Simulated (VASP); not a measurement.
# Fe2O (antifluorite type) (Fm-3m) in VASP: notebook

Runs on Fe2O (antifluorite type). Level: PBE. Tasks: single point.

All numbers are computed with VASP 6.6.1; they aren't measurements. Logs are shortened: lines on timing, memory, paths and dates and some standing lists are left out, and cuts for length are marked.

### Step 1. The cell of the first run

It takes space group Fm-3m (No. 225, cubic). The conventional cell has a = 4.931 Å, b = 4.931 Å, c = 4.931 Å, α = 90.00°, β = 90.00°, γ = 90.00°. Fe (site symmetry -43m) has 4 O at 2.14 Å and 6 Fe at 2.47 Å within 2.8 Å. O (site symmetry m-3m) has 8 Fe at 2.14 Å within 2.8 Å.

### Step 2. Single point, PBE

File INCAR:

```
PREC     = Accurate       # precision mode
ENCUT    = 520            # plane-wave cutoff, eV
EDIFF    = 1E-6           # SCF threshold, eV
ISMEAR   = -1             # smearing method
SIGMA    = 0.06122561905347299 # smearing width, eV
LREAL    = False          # projectors in reciprocal space
LASPH    = True           # aspherical terms in the spheres
NELM     = 100            # most SCF steps
ALGO     = Normal         # electronic algorithm
ISIF     = 2              # what is computed and relaxed
LWAVE    = False          # write WAVECAR
LCHARG   = False          # write CHGCAR
GGA      = PE             # functional
NBANDS   = 18             # bands
```

File KPOINTS:

```
Automatic mesh
0
Gamma
  38 38 38
```

File POSCAR:

```
Fe2O
1.0
    0.0000000000      2.4657133161      2.4657133161
    2.4657133161      0.0000000000      2.4657133161
    2.4657133161      2.4657133161      0.0000000000
Fe O
2 1
Direct
    0.2500000000      0.2500000000      0.2500000000
    0.7500000000      0.7500000000      0.7500000000
    0.0000000000      0.0000000000      0.0000000000
```

Potentials or basis: VASP PAW PBE potentials, release 64 (Fe, O).

Started as:

```console
$ cat potpaw_PBE.64/Fe/POTCAR potpaw_PBE.64/O/POTCAR > POTCAR
$ mpirun -np 1 vasp_std > vasp.out
```

OUTCAR:

```text
PREC = Accurate
   ENCUT = 520
   EDIFF = 1E-6
   ISMEAR = -1
   LREAL = False
   LASPH = True
   NELM = 100
   ISIF = 2
   GGA = PE

 ion  position               nearest neighbor table
   1  0.250  0.250  0.250-   3 2.14   3 2.14   3 2.14   3 2.14   2 2.47   2 2.47   2 2.47   2 2.47
                             2 2.47   2 2.47
   2  0.750  0.750  0.750-   3 2.14   3 2.14   3 2.14   3 2.14   1 2.47   1 2.47   1 2.47   1 2.47
                             1 2.47   1 2.47
   3  0.000  0.000  0.000-   2 2.14   2 2.14   2 2.14   1 2.14   1 2.14   1 2.14   2 2.14   1 2.14

  LATTYP: Found a face centered cubic cell.
 ALAT       =     4.9314266322

  Lattice vectors:

 A1 = (   0.0000000000,   2.4657133161,   2.4657133161)
 A2 = (   2.4657133161,   0.0000000000,   2.4657133161)
 A3 = (   2.4657133161,   2.4657133161,   0.0000000000)

Analysis of symmetry for initial positions (statically):
=====================================================================
 Subroutine PRICEL returns:
 Original cell was already a primitive cell.

 Routine SETGRP: Setting up the symmetry group for a
 face centered cubic supercell.

 Subroutine GETGRP returns: Found 48 space group operations
 (whereof 48 operations were pure point group operations)
 out of a pool of 48 trial point group operations.

The static configuration has the point symmetry O_h .

Analysis of symmetry for dynamics (positions and initial velocities):
=====================================================================
 Subroutine PRICEL returns:
 Original cell was already a primitive cell.

 Routine SETGRP: Setting up the symmetry group for a
 face centered cubic supercell.

 Subroutine GETGRP returns: Found 48 space group operations
 (whereof 48 operations were pure point group operations)
 out of a pool of 48 trial point group operations.

The dynamic configuration has the point symmetry O_h .

 Subroutine INISYM returns: Found 48 space group operations
 (whereof 48 operations are pure point group operations),
 and found     1 'primitive' translations

----------------------------------------------------------------------------------------

                                     Primitive cell

  volume of cell :      29.9818

  direct lattice vectors                    reciprocal lattice vectors
     0.000000000  2.465713316  2.465713316    -0.202781076  0.202781076  0.202781076
     2.465713316  0.000000000  2.465713316     0.202781076 -0.202781076  0.202781076
     2.465713316  2.465713316  0.000000000     0.202781076  0.202781076 -0.202781076

  length of vectors
     3.487045213  3.487045213  3.487045213     0.351227127  0.351227127  0.351227127

  position of ions in fractional coordinates (direct lattice)
     0.250000000  0.250000000  0.250000000
     0.750000000  0.750000000  0.750000000
     0.000000000  0.000000000  0.000000000

  ion indices of the primitive-cell ions
   primitive index   ion index
                 1           1
                 2           2
                 3           3

----------------------------------------------------------------------------------------

 KPOINTS: Automatic mesh

Automatic generation of k-mesh.
 Grid dimensions read from file:
 generate k-points for:   38   38   38

 Generating k-lattice:

  Cartesian coordinates                     Fractional coordinates (reciprocal lattice)
    -0.005336344  0.005336344  0.005336344     0.026315789  0.000000000  0.000000000
     0.005336344 -0.005336344  0.005336344     0.000000000  0.026315789  0.000000000
     0.005336344  0.005336344 -0.005336344     0.000000000  0.000000000  0.026315789

  Length of vectors
     0.009242819  0.009242819  0.009242819

  Shift w.r.t. Gamma in fractional coordinates (k-lattice)
     0.000000000  0.000000000  0.000000000

 Subroutine IBZKPT returns following result:
 ===========================================

 Found   1440 irreducible k-points:

 Following reciprocal coordinates:
            Coordinates               Weight
  0.000000  0.000000  0.000000      1.000000
  0.026316  0.000000  0.000000      8.000000
  0.052632  0.000000  0.000000      8.000000
  0.078947  0.000000  0.000000      8.000000
  0.105263  0.000000  0.000000      8.000000
  0.131579  0.000000  0.000000      8.000000
[... 16 lines left out ...]
  0.078947  0.026316  0.000000     24.000000
  0.105263  0.026316  0.000000     24.000000
 [... further k-points ...]
   k-points           NKPTS =   1440   k-points in BZ     NKDIM =   1440   number of bands    NBANDS=     18
   number of dos      NEDOS =    301   number of ions     NIONS =      3
   total plane-waves  NPLWV =  21952
   dimension x,y,z NGX =    28 NGY =   28 NGZ =   28
   dimension x,y,z NGXF=    56 NGYF=   56 NGZF=   56
   ions per type =               2   1
   NGX,Y,Z   is equivalent  to a cutoff of  13.35, 13.35, 13.35 a.u.
   NGXF,Y,Z  is equivalent  to a cutoff of  26.70, 26.70, 26.70 a.u.
 SYSTEM =  unknown system
   PREC   = accura    normal or accurate (medium, high low for compatibility)
   ISTART =      0    job   : 0-new  1-cont  2-samecut
   ICHARG =      2    charge: 1-file 2-atom 10-const
   ISPIN  =      1    spin polarized calculation?
   LNONCOLLINEAR =      F non collinear calculations
   LSORBIT =      F    spin-orbit coupling
   LASPH  =      T    aspherical Exc in radial PAW
   ENCUT  =  520.0 eV  38.22 Ry    6.18 a.u.   6.48  6.48  6.48*2*pi/ulx,y,z
   NELM   =    100;   NELMIN=  2; NELMDL= -5     # of ELM steps
   EDIFF  = 0.1E-05   stopping-criterion for ELM
   LREAL  =      F    real-space projection
   EDIFFG = 0.1E-04   stopping-criterion for IOM
   NSW    =      0    number of steps for IOM
   IBRION =     -1    ionic relax: 0-MD 1-quasi-New 2-CG
   NFREE  =      0    steps in history (QN), initial steepest desc. (CG)
   ISIF   =      2    stress and relaxation
   ISYM   =      2    0-nonsym 1-usesym 2-fastsym
   POTIM  = 0.5000    time-step for ionic-motion
   TEBEG  =    0.0;   TEEND  =   0.0 temperature during run
   PSTRESS=    0.0 pullay stress
   NELECT =      22.0000    total number of electrons
   NUPDOWN=      -1.0000    fix difference up-down
   EMIN   =  10.00;   EMAX   =-10.00  energy-range for DOS
   EFERMI =   0.00;   METHOD = LEGACY
   ISMEAR =    -1;   SIGMA  =   0.06  broadening in eV -4-tet -1-fermi 0-gaus
   EFERMI_NEDOS =   21; number of points for ismear=-14 and -15
   IALGO  =     38    algorithm
   IMIX   =      4    mixing-type and parameters
     AMIX     =   0.40;   BMIX     =  1.00
     AMIX_MAG =   1.60;   BMIX_MAG =  1.00
  volume/ion in A,a.u.               =       9.99        67.44
  Fermi-wavevector in a.u.,A,eV,Ry     =   1.476601  2.790371 29.665468  2.180350
  Thomas-Fermi vector in A             =   2.591108
   LORBIT       =      0    0 simple, 1 ext, 2 COOP (PROOUT), +10 PAW based schemes
   GGA     = PE    functional components
   LHFCALC =     F    Hartree Fock is set to
   AEXX    =    0.0000 exact exchange contribution
   IVDW    =     0    specifies the selected vdW correction
   LEPSILON=     F    determine dielectric tensor
   LRPA    =     F    only Hartree local field effects (RPA)
 non-spin polarized calculation
  energy-cutoff  :      520.00
  volume of cell :       29.98
 maximum number of plane-waves:       869
 NGX is ok and might be reduce to    28
   NGX = 13   NGY = 13   NGZ = 13

 number of electron      21.9999998 magnetization

 Free energy of the ion-electron system (eV)
  ---------------------------------------------------
  ext. energy  EPLUGINS =         0.00000000
  ---------------------------------------------------
  free energy    TOTEN  =       -19.80864014 eV

  energy without entropy =      -19.73308318  energy(sigma->0) =      -19.77086166

 E-fermi :   6.4839     XC(G=0): -12.8164

 val. band max:        6.4837947539   @ k =   0.4211   0.3158   0.1053
 cond. band min:       6.4842607881   @ k =  -0.3158   0.3947   0.1316
 fundamental gap:      0.0004660342
 Fermi energy:         6.4839277851

 k-point     1 :       0.0000    0.0000    0.0000
  band No.  band energies     occupation
      1     -14.8154      2.00000
      2      -0.9738      2.00000
      3      -0.9738      2.00000
      4      -0.9738      2.00000
      5       3.2055      2.00000
      6       3.2628      2.00000
[... 10 lines left out ...]
     17      15.5898      0.00000
     18      15.5898      0.00000

 k-point     2 :       0.0263    0.0000    0.0000
  band No.  band energies     occupation
      1     -14.8126      2.00000
      2      -0.9873      2.00000
      3      -0.9712      2.00000
      4      -0.9712      2.00000
      5       3.2370      2.00000
      6       3.2678      2.00000
[... 10 lines left out ...]
     17      15.6073      0.00000
     18      15.6073      0.00000

 k-point     3 :       0.0526    0.0000    0.0000
  band No.  band energies     occupation
      1     -14.8051      2.00000
      2      -1.0260      2.00000
      3      -0.9633      2.00000
      4      -0.9633      2.00000
      5       3.2828      2.00000
      6       3.2828      2.00000
[... 10 lines left out ...]
     17      15.6589      0.00000
     18      15.6589      0.00000

 k-point     4 :       0.0789    0.0000    0.0000
  band No.  band energies     occupation
      1     -14.7928      2.00000
      2      -1.0856      2.00000
      3      -0.9504      2.00000
      4      -0.9504      2.00000
      5       3.3078      2.00000
      6       3.3078      2.00000
[... 375 lines left out ...]
      4      -0.9618      2.00000
      5       3.2751      2.00000
      6       3.2866      2.00000
[... 10 lines left out ...]
     17      15.5791      0.00000
     18      15.6674      0.00000

 k-point    23 :       0.0789    0.0263    0.0000
  band No.  band energies     occupation
      1     -14.7953      2.00000
      2      -1.0776      2.00000
      3      -0.9529      2.00000
      4      -0.9495      2.00000
      5       3.2938      2.00000
      6       3.3112      2.00000
[... 10 lines left out ...]
     17      15.6163      0.00000
     18      15.7762      0.00000

 k-point    24 :       0.1053    0.0263    0.0000
  band No.  band energies     occupation
      1     -14.7801      2.00000
      2      -1.1466      2.00000
      3      -0.9382      2.00000
      4      -0.9324      2.00000
      5       3.3225      2.00000
      6       3.3455      2.00000
[... 10 lines left out ...]
     17      15.6842      0.00000
     18      15.9114      0.00000

 [... further k-points ...]

------------------------ aborting loop because EDIFF is reached ----------------------------------------

  FORCE on cell =-STRESS in cart. coord.  units (eV):
  Direction    XX          YY          ZZ          XY          YZ          ZX
  --------------------------------------------------------------------------------------
  -------------------------------------------------------------------------------------
  Total       -0.6547777     -0.6547777     -0.6547777      0.0000000      0.0000000      0.0000000
  in kB      -34.9902229    -34.9902229    -34.9902229      0.0000000      0.0000000      0.0000000
  external PRESSURE =     -34.9902229 kB  Pullay stress =       0.0000000 kB

 VOLUME and BASIS-vectors are now :
 -----------------------------------------------------------------------------
  energy-cutoff  :      520.00
  volume of cell :       29.98
      direct lattice vectors                 reciprocal lattice vectors
     0.000000000  2.465713316  2.465713316    -0.202781076  0.202781076  0.202781076
     2.465713316  0.000000000  2.465713316     0.202781076 -0.202781076  0.202781076
     2.465713316  2.465713316  0.000000000     0.202781076  0.202781076 -0.202781076

 POSITION                                       TOTAL-FORCE (eV/Angst)
 -----------------------------------------------------------------------------------
      1.23286      1.23286      1.23286        -0.000000     -0.000000     -0.000000
      3.69857      3.69857      3.69857         0.000000      0.000000      0.000000
      0.00000      0.00000      0.00000         0.000000      0.000000      0.000000
 -----------------------------------------------------------------------------------
    total drift:                                0.000000      0.000000      0.000000

  FREE ENERGIE OF THE ION-ELECTRON SYSTEM (eV)
  ---------------------------------------------------
  free  energy   TOTEN  =       -19.8086401396 eV

  energy  without entropy=      -19.7330831828  energy(sigma->0) =      -19.77086166
```

Wall time 5.5 min (1 thread of Intel Xeon 6975P-C (Granite Rapids), shared host); peak memory 0.8 GiB.

What came out:

* Free energy: -19.8086 eV
* Pressure: -3.5 GPa
* Band gap on the k mesh: zero (bands 11 and 12 overlap by 1.04 eV)

Caveat: the cell stands under tension; the run has no spin polarisation.

(Continued in part 2 of 3.)
